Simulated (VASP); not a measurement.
# Ag in VASP: single point with PBEsol

Aim: the single point of Ag with PBEsol.

All numbers are computed with VASP 6.6.1; they aren't measurements. Logs are shortened: lines on timing, memory, paths and dates and some standing lists are left out, and cuts for length are marked.

## 1. The cell of the first run

The cell holds a slab with vacuum, 4 atoms: a = 2.926 Å, b = 2.926 Å, c = 30.552 Å, α = 90.00°, β = 90.00°, γ = 120.00°.

## 2. Single point, PBEsol

Input file INCAR:

```
SYSTEM = Ag
  PREC = Accurate
  ENCUT = 400
  EDIFF = 1E-6
  ISMEAR = 1
  SIGMA = 0.1
  LREAL = .FALSE.
  LASPH = .TRUE.
  NELM = 120
  ALGO = Normal
  ISIF = 2
  LWAVE = .FALSE.
  LCHARG = .FALSE.
  LDIPOL = .TRUE.
  IDIPOL = 3
  DIPOL = 0.5 0.5 0.681
  GGA = PS
  NBANDS = 30
  GGA_COMPAT = .FALSE.
  NELMDL = -8
```

Input file KPOINTS:

```
Automatic mesh
0
G
  21 21 1
  0 0 0
```

Input file POSCAR:

```
Ag
1.0
    2.9261087288      0.0000000000      0.0000000000
   -1.4630543644      2.5340844934      0.0000000000
    0.0000000000      0.0000000000     30.5520045017
Ag
4
Direct
    0.0000000000      0.0000000000      0.5674681250
    0.6666666667      0.3333333333      0.6437479224
    0.3333333333      0.6666666667      0.7190180637
    1.0000000000      0.0000000000      0.7940233744
```

Potentials or basis: VASP PAW PBE potentials, release 64 (Ag).

Launch:

```sh
> cat potpaw_PBE.64/Ag/POTCAR > POTCAR
> mpirun -np 1 vasp_std > vasp.out
```

OUTCAR:

```text
SYSTEM = Ag
   PREC = Accurate
   ENCUT = 400
   EDIFF = 1E-6
   ISMEAR = 1
   LREAL = .FALSE.
   LASPH = .TRUE.
   NELM = 120
   ISIF = 2
   GGA = PS
   NELMDL = -8

 ion  position               nearest neighbor table
   1  0.000  0.000  0.567-   2 2.88   2 2.88   2 2.88
   2  0.667  0.333  0.644-   3 2.85   3 2.85   3 2.85   1 2.88   1 2.88   1 2.88
   3  0.333  0.667  0.719-   4 2.85   4 2.85   4 2.85   2 2.85   2 2.85   2 2.85
   4  0.000  0.000  0.794-   3 2.85   3 2.85   3 2.85

  LATTYP: Found a hexagonal cell.
 ALAT       =     2.9261087288
 C/A-ratio  =    10.4411719910

  Lattice vectors:

 A1 = (   2.9261087288,   0.0000000000,   0.0000000000)
 A2 = (  -1.4630543644,   2.5340844934,   0.0000000000)
 A3 = (   0.0000000000,   0.0000000000,  30.5520045017)

Analysis of symmetry for initial positions (statically):
=====================================================================
 Subroutine PRICEL returns:
 Original cell was already a primitive cell.

 Routine SETGRP: Setting up the symmetry group for a
 hexagonal supercell.

 Subroutine GETGRP returns: Found  6 space group operations
 (whereof  6 operations were pure point group operations)
 out of a pool of 24 trial point group operations.

The static configuration has the point symmetry C_3v.

Analysis of symmetry for dynamics (positions and initial velocities):
=====================================================================
 Subroutine PRICEL returns:
 Original cell was already a primitive cell.

 Routine SETGRP: Setting up the symmetry group for a
 hexagonal supercell.

 Subroutine GETGRP returns: Found  6 space group operations
 (whereof  6 operations were pure point group operations)
 out of a pool of 24 trial point group operations.

The dynamic configuration has the point symmetry C_3v.

 Subroutine INISYM returns: Found  6 space group operations
 (whereof  6 operations are pure point group operations),
 and found     1 'primitive' translations

----------------------------------------------------------------------------------------

                                     Primitive cell

  volume of cell :     226.5433

  direct lattice vectors                    reciprocal lattice vectors
     2.926108729  0.000000000  0.000000000     0.341750800  0.197309917  0.000000000
    -1.463054364  2.534084493  0.000000000     0.000000000  0.394619833  0.000000000
     0.000000000  0.000000000 30.552004502     0.000000000  0.000000000  0.032731077

  length of vectors
     2.926108729  2.926108729 30.552004502     0.394619833  0.394619833  0.032731077

  position of ions in fractional coordinates (direct lattice)
     0.000000000  0.000000000  0.567468125
     0.666666667  0.333333333  0.643747922
     0.333333333  0.666666667  0.719018064
     0.000000000  0.000000000  0.794023374

  ion indices of the primitive-cell ions
   primitive index   ion index
                 1           1
                 2           2
                 3           3
                 4           4

----------------------------------------------------------------------------------------

 KPOINTS: Automatic mesh

Automatic generation of k-mesh.
 Grid dimensions read from file:
 generate k-points for:   21   21    1

 Generating k-lattice:

  Cartesian coordinates                     Fractional coordinates (reciprocal lattice)
     0.016273848  0.009395710  0.000000000     0.047619048 -0.000000000  0.000000000
     0.000000000  0.018791421  0.000000000     0.000000000  0.047619048  0.000000000
     0.000000000  0.000000000  0.032731077     0.000000000  0.000000000  1.000000000

  Length of vectors
     0.018791421  0.018791421  0.032731077

  Shift w.r.t. Gamma in fractional coordinates (k-lattice)
     0.000000000  0.000000000  0.000000000

 Subroutine IBZKPT returns following result:
 ===========================================

 Found     48 irreducible k-points:

 Following reciprocal coordinates:
            Coordinates               Weight
  0.000000  0.000000  0.000000      1.000000
  0.047619  0.000000  0.000000      6.000000
  0.095238  0.000000  0.000000      6.000000
  0.142857 -0.000000  0.000000      6.000000
  0.190476  0.000000  0.000000      6.000000
  0.238095  0.000000  0.000000      6.000000
[... 16 lines left out ...]
  0.142857  0.095238  0.000000     12.000000
  0.190476  0.095238  0.000000     12.000000
 [... further k-points ...]
   k-points           NKPTS =     48   k-points in BZ     NKDIM =     48   number of bands    NBANDS=     30
   number of dos      NEDOS =    301   number of ions     NIONS =      4
   total plane-waves  NPLWV =  80000
   dimension x,y,z NGX =    20 NGY =   20 NGZ =  200
   dimension x,y,z NGXF=    40 NGYF=   40 NGZF=  400
   ions per type =               4
   NGX,Y,Z   is equivalent  to a cutoff of  11.36, 11.36, 10.88 a.u.
   NGXF,Y,Z  is equivalent  to a cutoff of  22.73, 22.73, 21.77 a.u.
 SYSTEM =  Ag
   PREC   = accura    normal or accurate (medium, high low for compatibility)
   ISTART =      0    job   : 0-new  1-cont  2-samecut
   ICHARG =      2    charge: 1-file 2-atom 10-const
   ISPIN  =      1    spin polarized calculation?
   LNONCOLLINEAR =      F non collinear calculations
   LSORBIT =      F    spin-orbit coupling
   LASPH  =      T    aspherical Exc in radial PAW
   ENCUT  =  400.0 eV  29.40 Ry    5.42 a.u.   4.77  4.77 49.82*2*pi/ulx,y,z
   NELM   =    120;   NELMIN=  2; NELMDL= -8     # of ELM steps
   EDIFF  = 0.1E-05   stopping-criterion for ELM
   LREAL  =      F    real-space projection
   EDIFFG = 0.1E-04   stopping-criterion for IOM
   NSW    =      0    number of steps for IOM
   IBRION =     -1    ionic relax: 0-MD 1-quasi-New 2-CG
   NFREE  =      0    steps in history (QN), initial steepest desc. (CG)
   ISIF   =      2    stress and relaxation
   ISYM   =      2    0-nonsym 1-usesym 2-fastsym
   POTIM  = 0.5000    time-step for ionic-motion
   TEBEG  =    0.0;   TEEND  =   0.0 temperature during run
   PSTRESS=    0.0 pullay stress
   NELECT =      44.0000    total number of electrons
   NUPDOWN=      -1.0000    fix difference up-down
   EMIN   =  10.00;   EMAX   =-10.00  energy-range for DOS
   EFERMI =   0.00;   METHOD = LEGACY
   ISMEAR =     1;   SIGMA  =   0.10  broadening in eV -4-tet -1-fermi 0-gaus
   EFERMI_NEDOS =   21; number of points for ismear=-14 and -15
   IALGO  =     38    algorithm
   IMIX   =      4    mixing-type and parameters
     AMIX     =   0.40;   BMIX     =  1.00
     AMIX_MAG =   1.60;   BMIX_MAG =  1.00
  volume/ion in A,a.u.               =      56.64       382.20
  Fermi-wavevector in a.u.,A,eV,Ry     =   0.948073  1.791599 12.229504  0.898843
  Thomas-Fermi vector in A             =   2.076227
   LORBIT       =      0    0 simple, 1 ext, 2 COOP (PROOUT), +10 PAW based schemes
   GGA     = PS    functional components
   LHFCALC =     F    Hartree Fock is set to
   AEXX    =    0.0000 exact exchange contribution
   IVDW    =     0    specifies the selected vdW correction
   LEPSILON=     F    determine dielectric tensor
   LRPA    =     F    only Hartree local field effects (RPA)
 non-spin polarized calculation
 Methfessel and Paxton  Order N= 1 SIGMA  =   0.10
  energy-cutoff  :      400.00
  volume of cell :      226.54
 maximum number of plane-waves:      4155
 NGX is ok and might be reduce to    20

 dipolmoment           0.000000      0.000000      0.007096 electrons x Angstroem

 number of electron      44.0000003 magnetization

 dipolmoment           0.000000      0.000000     -0.000823 electrons x Angstroem

 Free energy of the ion-electron system (eV)
  ---------------------------------------------------
  ext. energy  EPLUGINS =         0.00000000
  ---------------------------------------------------
  free energy    TOTEN  =       -12.24870572 eV

  energy without entropy =      -12.24866496  energy(sigma->0) =      -12.24869214

 E-fermi :  -0.7107     XC(G=0):  -4.3678

 val. band max:       -0.7195303906   @ k =   0.2857   0.2381   0.0000
 cond. band min:      -0.6908726587   @ k =   0.3810   0.0952   0.0000
 fundamental gap:      0.0286577319
 Fermi energy:        -0.7107409897

 k-point     1 :       0.0000    0.0000    0.0000
  band No.  band energies     occupation
      1      -8.1420      2.00000
      2      -7.1757      2.00000
      3      -6.8669      2.00000
      4      -6.6623      2.00000
      5      -5.4734      2.00000
      6      -5.4734      2.00000
[... 22 lines left out ...]
     29       4.3853      0.00000
     30       5.2724      0.00000

 k-point     2 :       0.0476    0.0000    0.0000
  band No.  band energies     occupation
      1      -8.0821      2.00000
      2      -7.1229      2.00000
      3      -6.8247      2.00000
      4      -6.6175      2.00000
      5      -5.5140      2.00000
      6      -5.4827      2.00000
[... 22 lines left out ...]
     29       4.4313      0.00000
     30       5.3252      0.00000

 k-point     3 :       0.0952    0.0000    0.0000
  band No.  band energies     occupation
      1      -7.9071      2.00000
      2      -6.9743      2.00000
      3      -6.7041      2.00000
      4      -6.4928      2.00000
      5      -5.6291      2.00000
      6      -5.5402      2.00000
[... 22 lines left out ...]
     29       4.5696      0.00000
     30       5.4837      0.00000

 k-point     4 :       0.1429   -0.0000    0.0000
  band No.  band energies     occupation
      1      -7.6335      2.00000
      2      -6.7666      2.00000
      3      -6.5294      2.00000
      4      -6.3213      2.00000
      5      -5.7570      2.00000
      6      -5.6108      2.00000
[... 616 lines left out ...]
     29       4.9422      0.00000
     30       5.9063      0.00000

 k-point    23 :       0.1429    0.0952    0.0000
  band No.  band energies     occupation
      1      -7.1539      2.00000
      2      -6.4502      2.00000
      3      -6.3077      2.00000
      4      -6.1199      2.00000
      5      -5.8645      2.00000
      6      -5.7711      2.00000
[... 22 lines left out ...]
     29       5.2737      0.00000
     30       6.2758      0.00000

 k-point    24 :       0.1905    0.0952    0.0000
  band No.  band energies     occupation
      1      -6.8490      2.00000
      2      -6.3834      2.00000
      3      -6.3105      2.00000
      4      -6.0292      2.00000
      5      -5.9442      2.00000
      6      -5.7765      2.00000
[... 22 lines left out ...]
     29       5.7075      0.00000
     30       6.7483      0.00000

 [... further k-points ...]

------------------------ aborting loop because EDIFF is reached ----------------------------------------

 vacuum level on the upper side and lower side of the slab       (xc-potential included)        -0.018         0.001

  FORCE on cell =-STRESS in cart. coord.  units (eV):
  Direction    XX          YY          ZZ          XY          YZ          ZX
  --------------------------------------------------------------------------------------
  -------------------------------------------------------------------------------------
  Total       -3.0180107     -3.0180107     -0.7050619      0.0000000     -0.0000000      0.0000000
  in kB      -21.3442105    -21.3442105     -4.9863936      0.0000000     -0.0000000      0.0000000
  external PRESSURE =     -15.8916049 kB  Pullay stress =       0.0000000 kB

 VOLUME and BASIS-vectors are now :
 -----------------------------------------------------------------------------
  energy-cutoff  :      400.00
  volume of cell :      226.54
      direct lattice vectors                 reciprocal lattice vectors
     2.926108729  0.000000000  0.000000000     0.341750800  0.197309917  0.000000000
    -1.463054364  2.534084493  0.000000000     0.000000000  0.394619833  0.000000000
     0.000000000  0.000000000 30.552004502     0.000000000  0.000000000  0.032731077

 POSITION                                       TOTAL-FORCE (eV/Angst)
 -----------------------------------------------------------------------------------
      0.00000      0.00000     17.33729         0.000000     -0.000000      0.153981
      1.46305      0.84469     19.66779         0.000000      0.000000     -0.109068
     -0.00000      1.68939     21.96744        -0.000000      0.000000     -0.010535
      0.00000      0.00000     24.25901         0.000000     -0.000000     -0.034378
 -----------------------------------------------------------------------------------
    total drift:                                0.000000      0.000000     -0.000860

  FREE ENERGIE OF THE ION-ELECTRON SYSTEM (eV)
  ---------------------------------------------------
  free  energy   TOTEN  =       -12.2487057241 eV

  energy  without entropy=      -12.2486649600  energy(sigma->0) =      -12.24869214

 vacuum level on the upper side and lower side of the slab         3.866         3.886
```

Run time: 5.5 min. Hardware: 1 thread of Intel Xeon 8481C, shared host; peak memory 0.37 GiB.

Results:

```yaml
Free_energy: -12.2487 eV
Largest_force: 0.154 eV/Å
Band_gap_on_the_k_mesh: zero (bands 22 and 23 overlap by 6.24 eV)
```

Forces on the atoms (eV/Å):
```
Ag   0.000  0.000  0.154
Ag   0.000  0.000 -0.109
Ag   0.000  0.000 -0.011
Ag   0.000  0.000 -0.034
```

Caveat: the PAW data sets were made with another functional, which shifts forces and pressure a little.

The gap in the log of VASP goes by the Fermi energy; the results here count the filled bands.